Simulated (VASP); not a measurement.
# SiWS2N (P4/mmm) in VASP: single point with PBE

Aim: the single point of SiWS2N with PBE.

Program: VASP 6.6.1. These are calculated values, not measurements. Logs are shortened: lines on timing, memory, paths and dates and some standing lists are left out, and cuts for length are marked.

## Step 1: The cell of the first run

The structure is tetragonal, space group P4/mmm (No. 123). Conventional cell: a = 4.193 Å, b = 4.193 Å, c = 4.193 Å, α = 90.00°, β = 90.00°, γ = 90.00°. Si (site symmetry 4/mmm) has 4 S at 2.10 Å and 2 N at 2.10 Å within 2.8 Å. W (site symmetry 4/mmm) has 8 S at 2.97 Å and 4 N at 2.97 Å and 8 Si at 3.63 Å within 3.9 Å. Within 2.8 Å of S (site symmetry mmm) lie 2 Si at 2.10 Å. Within 2.8 Å of N (site symmetry 4/mmm) lie 2 Si at 2.10 Å.

## Step 2: Single point, PBE, collinear spin, ferrimagnetic start

Input file INCAR:

```
PREC = Accurate
ENCUT = 600
EDIFF = 1E-6
ISMEAR = 0
SIGMA = 0.1
LREAL = False
LASPH = True
NELM = 200
ALGO = Normal
ISIF = 2
LWAVE = False
LCHARG = False
ISPIN = 2
MAGMOM = 0.01 2.31 -0.09 -0.09 -0.45
LORBIT = 11
LMAXMIX = 4
GGA = PE
NBANDS = 30
GGA_COMPAT = False
```

Input file KPOINTS:

```
regular mesh
0
Gamma
  4 4 4
```

Input file POSCAR:

```
SiWS2N
1.0
    4.1933160100      0.0000000000      0.0000000000
    0.0000000000      4.1933160100      0.0000000000
    0.0000000000      0.0000000000      4.1933160100
Si W S N
1 1 2 1
Direct
    0.0000000000      0.0000000000      0.0000000000
    0.5000000000      0.5000000000      0.5000000000
    0.5000000000      0.0000000000      0.0000000000
    0.0000000000      0.5000000000      0.0000000000
    0.0000000000      0.0000000000      0.5000000000
```

Potentials or basis: VASP PAW PBE potentials, release 64 (Si, W_sv, S, N).

Launch:

```
cat potpaw_PBE.64/Si/POTCAR potpaw_PBE.64/W_sv/POTCAR potpaw_PBE.64/S/POTCAR potpaw_PBE.64/N/POTCAR > POTCAR
mpirun -np 1 vasp_std > vasp.out
```

OUTCAR:

```text
PREC = Accurate
   ENCUT = 600
   EDIFF = 1E-6
   ISMEAR = 0
   LREAL = False
   LASPH = True
   NELM = 200
   ISIF = 2
   ISPIN = 2
   LORBIT = 11
   GGA = PE

 ion  position               nearest neighbor table
   1  0.000  0.000  0.000-   3 2.10   4 2.10   5 2.10   5 2.10   4 2.10   3 2.10
   2  0.500  0.500  0.500-   3 2.97   4 2.97   3 2.97   4 2.97   3 2.97   3 2.97   4 2.97   4 2.97

   3  0.500  0.000  0.000-   1 2.10   1 2.10   2 2.97   2 2.97   2 2.97   2 2.97
   4  0.000  0.500  0.000-   1 2.10   1 2.10   2 2.97   2 2.97   2 2.97   2 2.97
   5  0.000  0.000  0.500-   1 2.10   1 2.10

  LATTYP: Found a simple cubic cell.
 ALAT       =     4.1933160100

  Lattice vectors:

 A1 = (   4.1933160100,   0.0000000000,   0.0000000000)
 A2 = (   0.0000000000,   4.1933160100,   0.0000000000)
 A3 = (   0.0000000000,   0.0000000000,   4.1933160100)

Analysis of symmetry for initial positions (statically):
=====================================================================
 Subroutine PRICEL returns:
 Original cell was already a primitive cell.

 Routine SETGRP: Setting up the symmetry group for a
 simple cubic supercell.

 Subroutine GETGRP returns: Found 16 space group operations
 (whereof 16 operations were pure point group operations)
 out of a pool of 48 trial point group operations.

The static configuration has the point symmetry D_4h.

Analysis of symmetry for dynamics (positions and initial velocities):
=====================================================================
 Subroutine PRICEL returns:
 Original cell was already a primitive cell.

 Routine SETGRP: Setting up the symmetry group for a
 simple cubic supercell.

 Subroutine GETGRP returns: Found 16 space group operations
 (whereof 16 operations were pure point group operations)
 out of a pool of 48 trial point group operations.

The dynamic configuration has the point symmetry D_4h.

Analysis of structural, dynamic, and magnetic symmetry:
=====================================================================
 Subroutine PRICEL returns:
 Original cell was already a primitive cell.

 Routine SETGRP: Setting up the symmetry group for a
 simple cubic supercell.

 Subroutine GETGRP returns: Found 16 space group operations
 (whereof 16 operations were pure point group operations)
 out of a pool of 48 trial point group operations.

The overall configuration has the point symmetry D_4h.

 Subroutine INISYM returns: Found 16 space group operations
 (whereof 16 operations are pure point group operations),
 and found     1 'primitive' translations

----------------------------------------------------------------------------------------

                                     Primitive cell

  volume of cell :      73.7348

  direct lattice vectors                    reciprocal lattice vectors
     4.193316010  0.000000000  0.000000000     0.238474753  0.000000000  0.000000000
     0.000000000  4.193316010  0.000000000     0.000000000  0.238474753  0.000000000
     0.000000000  0.000000000  4.193316010     0.000000000  0.000000000  0.238474753

  length of vectors
     4.193316010  4.193316010  4.193316010     0.238474753  0.238474753  0.238474753

  position of ions in fractional coordinates (direct lattice)
     0.000000000  0.000000000  0.000000000
     0.500000000  0.500000000  0.500000000
     0.500000000  0.000000000  0.000000000
     0.000000000  0.500000000  0.000000000
     0.000000000  0.000000000  0.500000000

  ion indices of the primitive-cell ions
   primitive index   ion index
                 1           1
                 2           2
                 3           3
                 4           4
                 5           5

----------------------------------------------------------------------------------------

 KPOINTS: regular mesh

Automatic generation of k-mesh.
 Grid dimensions read from file:
 generate k-points for:    4    4    4

 Generating k-lattice:

  Cartesian coordinates                     Fractional coordinates (reciprocal lattice)
     0.059618688  0.000000000  0.000000000     0.250000000  0.000000000  0.000000000
     0.000000000  0.059618688  0.000000000     0.000000000  0.250000000  0.000000000
     0.000000000  0.000000000  0.059618688     0.000000000  0.000000000  0.250000000

  Length of vectors
     0.059618688  0.059618688  0.059618688

  Shift w.r.t. Gamma in fractional coordinates (k-lattice)
     0.000000000  0.000000000  0.000000000

 Subroutine IBZKPT returns following result:
 ===========================================

 Found     18 irreducible k-points:

 Following reciprocal coordinates:
            Coordinates               Weight
  0.000000  0.000000  0.000000      1.000000
  0.250000  0.000000  0.000000      4.000000
  0.000000  0.000000  0.250000      2.000000
  0.500000  0.000000  0.000000      2.000000
  0.000000  0.000000  0.500000      1.000000
  0.250000  0.250000  0.000000      4.000000
[... 10 lines left out ...]
  0.250000  0.500000  0.500000      4.000000
  0.500000  0.500000  0.500000      1.000000
   k-points           NKPTS =     18   k-points in BZ     NKDIM =     18   number of bands    NBANDS=     30
   number of dos      NEDOS =    301   number of ions     NIONS =      5
   total plane-waves  NPLWV =  46656
   dimension x,y,z NGX =    36 NGY =   36 NGZ =   36
   dimension x,y,z NGXF=    72 NGYF=   72 NGZF=   72
   ions per type =               1   1   2   1
   NGX,Y,Z   is equivalent  to a cutoff of  14.27, 14.27, 14.27 a.u.
   NGXF,Y,Z  is equivalent  to a cutoff of  28.54, 28.54, 28.54 a.u.
 SYSTEM =  unknown system
   PREC   = accura    normal or accurate (medium, high low for compatibility)
   ISTART =      0    job   : 0-new  1-cont  2-samecut
   ICHARG =      2    charge: 1-file 2-atom 10-const
   ISPIN  =      2    spin polarized calculation?
   LNONCOLLINEAR =      F non collinear calculations
   LSORBIT =      F    spin-orbit coupling
   LASPH  =      T    aspherical Exc in radial PAW
   ENCUT  =  600.0 eV  44.10 Ry    6.64 a.u.   8.38  8.38  8.38*2*pi/ulx,y,z
   NELM   =    200;   NELMIN=  2; NELMDL= -5     # of ELM steps
   EDIFF  = 0.1E-05   stopping-criterion for ELM
   LREAL  =      F    real-space projection
   EDIFFG = 0.1E-04   stopping-criterion for IOM
   NSW    =      0    number of steps for IOM
   IBRION =     -1    ionic relax: 0-MD 1-quasi-New 2-CG
   NFREE  =      0    steps in history (QN), initial steepest desc. (CG)
   ISIF   =      2    stress and relaxation
   ISYM   =      2    0-nonsym 1-usesym 2-fastsym
   POTIM  = 0.5000    time-step for ionic-motion
   TEBEG  =    0.0;   TEEND  =   0.0 temperature during run
   PSTRESS=    0.0 pullay stress
   NELECT =      35.0000    total number of electrons
   NUPDOWN=      -1.0000    fix difference up-down
   EMIN   =  10.00;   EMAX   =-10.00  energy-range for DOS
   EFERMI =   0.00;   METHOD = LEGACY
   ISMEAR =     0;   SIGMA  =   0.10  broadening in eV -4-tet -1-fermi 0-gaus
   EFERMI_NEDOS =   21; number of points for ismear=-14 and -15
   IALGO  =     38    algorithm
   IMIX   =      4    mixing-type and parameters
     AMIX     =   0.40;   BMIX     =  1.00
     AMIX_MAG =   1.60;   BMIX_MAG =  1.00
  volume/ion in A,a.u.               =      14.75        99.52
  Fermi-wavevector in a.u.,A,eV,Ry     =   1.277046  2.413267 22.189018  1.630847
  Thomas-Fermi vector in A             =   2.409668
   LORBIT       =     11    0 simple, 1 ext, 2 COOP (PROOUT), +10 PAW based schemes
   GGA     = PE    functional components
   LHFCALC =     F    Hartree Fock is set to
   AEXX    =    0.0000 exact exchange contribution
   IVDW    =     0    specifies the selected vdW correction
   LEPSILON=     F    determine dielectric tensor
   LRPA    =     F    only Hartree local field effects (RPA)
 spin polarized calculation
 Gauss-broadening in eV      SIGMA  =   0.10
  energy-cutoff  :      600.00
  volume of cell :       73.73
 maximum number of plane-waves:      2517
 NGX is ok and might be reduce to    36

 number of electron      35.0000007 magnetization       1.9669800

 Free energy of the ion-electron system (eV)
  ---------------------------------------------------
  ext. energy  EPLUGINS =         0.00000000
  ---------------------------------------------------
  free energy    TOTEN  =       -28.78254524 eV

  energy without entropy =      -28.77638510  energy(sigma->0) =      -28.77946517

 E-fermi :   8.2341     XC(G=0): -11.3749

 val. band max:        8.2261349069   @ k =   0.5000   0.5000   0.5000
 cond. band min:       8.2878984186   @ k =   0.0000   0.5000   0.2500
 fundamental gap:      0.0617635118
 Fermi energy:         8.2341030166

 spin component 1

 k-point     1 :       0.0000    0.0000    0.0000
  band No.  band energies     occupation
      1     -67.2325      1.00000
      2     -31.5155      1.00000
      3     -31.5155      1.00000
      4     -31.4461      1.00000
      5      -8.9992      1.00000
      6      -4.5244      1.00000
[... 21 lines left out ...]
     28      18.3658      0.00000
     29      18.9953      0.00000

 k-point     2 :       0.2500    0.0000    0.0000
  band No.  band energies     occupation
      1     -67.2325      1.00000
      2     -31.5191      1.00000
      3     -31.5153      1.00000
      4     -31.4457      1.00000
      5      -8.5902      1.00000
      6      -5.4472      1.00000
[... 21 lines left out ...]
     28      16.7647      0.00000
     29      17.6668      0.00000

 k-point     3 :       0.0000    0.0000    0.2500
  band No.  band energies     occupation
      1     -67.2325      1.00000
      2     -31.5152      1.00000
      3     -31.5152      1.00000
      4     -31.4501      1.00000
      5      -8.7397      1.00000
      6      -4.7121      1.00000
[... 445 lines left out ...]
      4     -31.4528      1.00000
      5      -6.8897      1.00000
      6      -6.3502      1.00000
[... 21 lines left out ...]
     28      16.8265      0.00000
     29      17.8520      0.00000

 k-point    18 :       0.5000    0.5000    0.5000
  band No.  band energies     occupation
      1     -67.2323      1.00000
      2     -31.5210      1.00000
      3     -31.5210      1.00000
      4     -31.4523      1.00000
      5      -6.2968      1.00000
      6      -6.2968      1.00000
[... 21 lines left out ...]
     28      17.9954      0.00000
     29      18.0268      0.00000
 Fermi energy:         8.2341030166

 spin component 2

 k-point     1 :       0.0000    0.0000    0.0000
  band No.  band energies     occupation
      1     -66.2284      1.00000
      2     -30.1479      1.00000
      3     -30.1479      1.00000
      4     -30.1155      1.00000
      5      -9.0986      1.00000
      6      -4.6978      1.00000
[... 21 lines left out ...]
     28      18.8456      0.00000
     29      19.2110      0.00000

 k-point     2 :       0.2500    0.0000    0.0000
  band No.  band energies     occupation
      1     -66.2284      1.00000
      2     -30.1515      1.00000
      3     -30.1476      1.00000
      4     -30.1152      1.00000
      5      -8.7045      1.00000
      6      -5.5833      1.00000
[... 21 lines left out ...]
     28      16.8787      0.00000
     29      18.1480      0.00000

 k-point     3 :       0.0000    0.0000    0.2500
  band No.  band energies     occupation
      1     -66.2284      1.00000
      2     -30.1476      1.00000
      3     -30.1476      1.00000
      4     -30.1197      1.00000
      5      -8.8296      1.00000
      6      -5.2732      1.00000
[... 445 lines left out ...]
      4     -30.1223      1.00000
      5      -6.9558      1.00000
      6      -6.4408      1.00000
[... 21 lines left out ...]
     28      17.4685      0.00000
     29      17.8237      0.00000

 k-point    18 :       0.5000    0.5000    0.5000
  band No.  band energies     occupation
      1     -66.2282      1.00000
      2     -30.1533      1.00000
      3     -30.1533      1.00000
      4     -30.1218      1.00000
      5      -6.3832      1.00000
      6      -6.3832      1.00000
[... 21 lines left out ...]
     28      17.9808      0.00000
     29      18.7136      0.00000
 [bands above 29 left out]

------------------------ aborting loop because EDIFF is reached ----------------------------------------

  FORCE on cell =-STRESS in cart. coord.  units (eV):
  Direction    XX          YY          ZZ          XY          YZ          ZX
  --------------------------------------------------------------------------------------
  -------------------------------------------------------------------------------------
  Total        5.0602628      5.0602628    -12.7489712      0.0000000     -0.0000000      0.0000000
  in kB      109.9539616    109.9539616   -277.0211609      0.0000000     -0.0000000      0.0000000
  external PRESSURE =     -19.0377459 kB  Pullay stress =       0.0000000 kB

 VOLUME and BASIS-vectors are now :
 -----------------------------------------------------------------------------
  energy-cutoff  :      600.00
  volume of cell :       73.73
      direct lattice vectors                 reciprocal lattice vectors
     4.193316010  0.000000000  0.000000000     0.238474753  0.000000000  0.000000000
     0.000000000  4.193316010  0.000000000     0.000000000  0.238474753  0.000000000
     0.000000000  0.000000000  4.193316010     0.000000000  0.000000000  0.238474753

 POSITION                                       TOTAL-FORCE (eV/Angst)
 -----------------------------------------------------------------------------------
      0.00000      0.00000      0.00000         0.000000      0.000000      0.000000
      2.09666      2.09666      2.09666         0.000000      0.000000      0.000000
      2.09666      0.00000      0.00000         0.000000      0.000000      0.000000
      0.00000      2.09666      0.00000         0.000000      0.000000      0.000000
      0.00000      0.00000      2.09666         0.000000      0.000000      0.000000
 -----------------------------------------------------------------------------------
    total drift:                                0.000000      0.000000      0.000000

  FREE ENERGIE OF THE ION-ELECTRON SYSTEM (eV)
  ---------------------------------------------------
  free  energy   TOTEN  =       -28.7825452414 eV

  energy  without entropy=      -28.7763850988  energy(sigma->0) =      -28.77946517

 total charge

# of ion       s       p       d       tot
------------------------------------------
    1        0.748   0.836   0.000   1.584
    2        2.266   6.062   3.134  11.462
    3        1.348   2.417   0.000   3.765
    4        1.348   2.417   0.000   3.765
    5        1.290   2.192   0.000   3.482
--------------------------------------------------
tot          7.000  13.925   3.134  24.059

 magnetization (x)

# of ion       s       p       d       tot
------------------------------------------
    1       -0.001   0.010   0.000   0.009
    2        0.064   0.029   2.026   2.118
    3        0.000  -0.111   0.000  -0.111
    4        0.000  -0.111   0.000  -0.111
    5       -0.005  -0.353   0.000  -0.358
--------------------------------------------------
tot          0.057  -0.536   2.026   1.547
```

Run time: 1.9 min. Hardware: 1 thread of Intel Xeon 8481C, shared host; peak memory 0.29 GiB.

What came out:

```
Free energy                                           : -28.7825 eV
Pressure                                              : -1.9 GPa
Net moment                                            : 1.97 μB per cell
Site moments                                          : Si +0.01; W +2.12; S -0.11; N -0.36 μB
Valence electrons inside the program's atomic spheres : Si 1.58; W 11.46; S 3.77; N 3.48
```

Caveat: the k points lie up to 0.37 Å⁻¹ apart; spin-orbit coupling is left out, which moves the levels of the heavy elements.
